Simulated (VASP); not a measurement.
# Au (P6_3/mmc) in VASP: single point with LDA

Aim: the single point of Au with LDA.

Program: VASP 6.6.1. These are calculated values, not measurements. Logs are shortened: lines on timing, memory, paths and dates and some standing lists are left out, and cuts for length are marked.

### Step 1. The cell of the first run

Symmetry: P6_3/mmc, No. 194, hexagonal system. Conventional cell: a = 2.900 Å, b = 2.900 Å, c = 4.880 Å, α = 90.00°, β = 90.00°, γ = 120.00°. Within 3.8 Å of Au (site symmetry -6m2) lie 12 Au at 2.90 to 2.96 Å.

This isn't the form of Au at room conditions, which is fcc.

### Step 2. Single point, LDA

INCAR

```
SYSTEM = Au
PREC     = Accurate       ! precision mode
ENCUT    = 500            ! plane-wave cutoff, eV
EDIFF    = 1E-6           ! SCF threshold, eV
ISMEAR   = -1             ! smearing method
SIGMA    = 0.1            ! smearing width, eV
LREAL    = .FALSE.        ! projectors in reciprocal space
LASPH    = .TRUE.         ! aspherical terms in the spheres
NELM     = 120            ! most SCF steps
ALGO     = Normal         ! electronic algorithm
ISIF     = 2              ! what is computed and relaxed
LWAVE    = .FALSE.        ! write WAVECAR
LCHARG   = .FALSE.        ! write CHGCAR
GGA      = CA             ! functional
NBANDS   = 18             ! bands
GGA_COMPAT= .FALSE.
```

KPOINTS

```
Automatic mesh
0
G
  9 9 5
  0 0 0
```

POSCAR

```
Au
1.0
    2.9000000000      0.0000000000      0.0000000000
   -1.4500000000      2.5114736710      0.0000000000
    0.0000000000      0.0000000000      4.8800000000
Au
2
Direct
    0.3333333333      0.6666666667      0.7500000000
    0.6666666667      0.3333333333      0.2500000000
```

Potentials or basis: VASP PAW LDA potentials, release 64 (Au).

Launch:

```bash
$ cat potpaw_LDA.64/Au/POTCAR > POTCAR
$ mpirun -np 1 vasp_std > vasp.out
```

OUTCAR:

```text
SYSTEM = Au
   PREC = Accurate
   ENCUT = 500
   EDIFF = 1E-6
   ISMEAR = -1
   LREAL = .FALSE.
   LASPH = .TRUE.
   NELM = 120
   ISIF = 2
   GGA = CA

 ion  position               nearest neighbor table
   1  0.333  0.667  0.750-   2 2.96   2 2.96   2 2.96   2 2.96   2 2.96   2 2.96
   2  0.667  0.333  0.250-   1 2.96   1 2.96   1 2.96   1 2.96   1 2.96   1 2.96

  LATTYP: Found a hexagonal cell.
 ALAT       =     2.9000000000
 C/A-ratio  =     1.6827586207

  Lattice vectors:

 A1 = (   2.9000000000,   0.0000000000,   0.0000000000)
 A2 = (  -1.4500000000,   2.5114736710,   0.0000000000)
 A3 = (   0.0000000000,   0.0000000000,   4.8800000000)

Analysis of symmetry for initial positions (statically):
=====================================================================
 Subroutine PRICEL returns:
 Original cell was already a primitive cell.

 Routine SETGRP: Setting up the symmetry group for a
 hexagonal supercell.

 Subroutine GETGRP returns: Found 24 space group operations
 (whereof 12 operations were pure point group operations)
 out of a pool of 24 trial point group operations.

The static configuration has the point symmetry D_3d.
 The point group associated with its full space group is D_6h.

Analysis of symmetry for dynamics (positions and initial velocities):
=====================================================================
 Subroutine PRICEL returns:
 Original cell was already a primitive cell.

 Routine SETGRP: Setting up the symmetry group for a
 hexagonal supercell.

 Subroutine GETGRP returns: Found 24 space group operations
 (whereof 12 operations were pure point group operations)
 out of a pool of 24 trial point group operations.

The dynamic configuration has the point symmetry D_3d.
 The point group associated with its full space group is D_6h.

 Subroutine INISYM returns: Found 24 space group operations
 (whereof 12 operations are pure point group operations),
 and found     1 'primitive' translations

----------------------------------------------------------------------------------------

                                     Primitive cell

  volume of cell :      35.5424

  direct lattice vectors                    reciprocal lattice vectors
     2.900000000  0.000000000  0.000000000     0.344827586  0.199086300  0.000000000
    -1.450000000  2.511473671  0.000000000     0.000000000  0.398172599  0.000000000
     0.000000000  0.000000000  4.880000000     0.000000000  0.000000000  0.204918033

  length of vectors
[... 81 lines left out ...]
   NELM   =    120;   NELMIN=  2; NELMDL= -5     # of ELM steps
   EDIFF  = 0.1E-05   stopping-criterion for ELM
   LREAL  =      F    real-space projection
   EDIFFG = 0.1E-04   stopping-criterion for IOM
   NSW    =      0    number of steps for IOM
   IBRION =     -1    ionic relax: 0-MD 1-quasi-New 2-CG
   NFREE  =      0    steps in history (QN), initial steepest desc. (CG)
   ISIF   =      2    stress and relaxation
   ISYM   =      2    0-nonsym 1-usesym 2-fastsym
   POTIM  = 0.5000    time-step for ionic-motion
   TEBEG  =    0.0;   TEEND  =   0.0 temperature during run
   PSTRESS=    0.0 pullay stress
   NELECT =      22.0000    total number of electrons
   NUPDOWN=      -1.0000    fix difference up-down
   EMIN   =  10.00;   EMAX   =-10.00  energy-range for DOS
   EFERMI =   0.00;   METHOD = LEGACY
   ISMEAR =    -1;   SIGMA  =   0.10  broadening in eV -4-tet -1-fermi 0-gaus
   EFERMI_NEDOS =   21; number of points for ismear=-14 and -15
   IALGO  =     38    algorithm
   IMIX   =      4    mixing-type and parameters
     AMIX     =   0.40;   BMIX     =  1.00
     AMIX_MAG =   1.60;   BMIX_MAG =  1.00
  volume/ion in A,a.u.               =      17.77       119.93
  Fermi-wavevector in a.u.,A,eV,Ry     =   1.395191  2.636528 26.484517  1.946557
  Thomas-Fermi vector in A             =   2.518667
   LORBIT       =      0    0 simple, 1 ext, 2 COOP (PROOUT), +10 PAW based schemes
   GGA     = CA    functional components
   LHFCALC =     F    Hartree Fock is set to
   AEXX    =    0.0000 exact exchange contribution
   IVDW    =     0    specifies the selected vdW correction
   LEPSILON=     F    determine dielectric tensor
   LRPA    =     F    only Hartree local field effects (RPA)
 non-spin polarized calculation
  energy-cutoff  :      500.00
  volume of cell :       35.54
 maximum number of plane-waves:       915
 NGX is ok and might be reduce to    24

 number of electron      22.0000001 magnetization

 Free energy of the ion-electron system (eV)
  ---------------------------------------------------
  ext. energy  EPLUGINS =         0.00000000
  ---------------------------------------------------
  free energy    TOTEN  =        -8.85062101 eV

  energy without entropy =       -8.84357207  energy(sigma->0) =       -8.84709654

 E-fermi :   8.5526     XC(G=0): -12.7406

 val. band max:        8.4380437257   @ k =   0.1111   0.1111   0.2000
 cond. band min:       8.7302639062   @ k =   0.2222  -0.0000   0.2000
 fundamental gap:      0.2922201805
 Fermi energy:         8.5526220536

 k-point     1 :       0.0000    0.0000    0.0000
  band No.  band energies     occupation
      1      -0.8900      2.00000
      2       1.5190      2.00000
      3       3.9203      2.00000
      4       4.2066      2.00000
      5       4.2066      2.00000
      6       4.4953      2.00000
[... 481 lines left out ...]
      5       4.1163      2.00000
      6       4.1163      2.00000
[... 10 lines left out ...]
     17      21.2802      0.00000
     18      21.2802      0.00000

 [... further k-points ...]

------------------------ aborting loop because EDIFF is reached ----------------------------------------

  FORCE on cell =-STRESS in cart. coord.  units (eV):
  Direction    XX          YY          ZZ          XY          YZ          ZX
  --------------------------------------------------------------------------------------
  -------------------------------------------------------------------------------------
  Total       -2.3252452     -2.3252452     -2.4077058      0.0000000     -0.0000000      0.0000000
  in kB     -104.8172789   -104.8172789   -108.5344363      0.0000000     -0.0000000      0.0000000
  external PRESSURE =    -106.0563314 kB  Pullay stress =       0.0000000 kB

 VOLUME and BASIS-vectors are now :
 -----------------------------------------------------------------------------
  energy-cutoff  :      500.00
  volume of cell :       35.54
      direct lattice vectors                 reciprocal lattice vectors
     2.900000000  0.000000000  0.000000000     0.344827586  0.199086300  0.000000000
    -1.450000000  2.511473671  0.000000000     0.000000000  0.398172599  0.000000000
     0.000000000  0.000000000  4.880000000     0.000000000  0.000000000  0.204918033

 POSITION                                       TOTAL-FORCE (eV/Angst)
 -----------------------------------------------------------------------------------
     -0.00000      1.67432      3.66000        -0.000000      0.000000      0.000000
      1.45000      0.83716      1.22000         0.000000     -0.000000      0.000000
 -----------------------------------------------------------------------------------
    total drift:                                0.000000     -0.000000      0.000000

  FREE ENERGIE OF THE ION-ELECTRON SYSTEM (eV)
  ---------------------------------------------------
  free  energy   TOTEN  =        -8.8506210082 eV

  energy  without entropy=       -8.8435720719  energy(sigma->0) =       -8.84709654
```

Run time: 11 s. Hardware: 1 thread of Intel Xeon 8481C, shared host; peak memory 0.15 GiB.

What came out:

```yaml
Free_energy: -8.8506 eV
Pressure: -10.6 GPa
Band_gap_on_the_k_mesh: zero (bands 11 and 12 overlap by 5.91 eV)
```

Stress tensor (GPa, compression positive):
```
-10.48   0.00   0.00
  0.00 -10.48   0.00
  0.00   0.00 -10.85
```

Levels at points of the mesh, in eV from the Fermi level:
| k point | band 7 | band 8 | band 9 | band 10 | band 11 | band 12 | band 13 | band 14 | band 15 | band 16 |
| --- | --- | --- | --- | --- | --- | --- | --- | --- | --- | --- |
| (0.00, 0.00, 0.00) | -4.06 | -3.39 | -3.39 | -2.11 | -2.11 | -0.98 | 2.46 | 14.63 | 15.63 | 16.72 |

Caveat: the cell stands under tension; spin-orbit coupling is left out, which moves the levels of the heavy elements.

The gap in the log of VASP goes by the Fermi energy; the results here count the filled bands.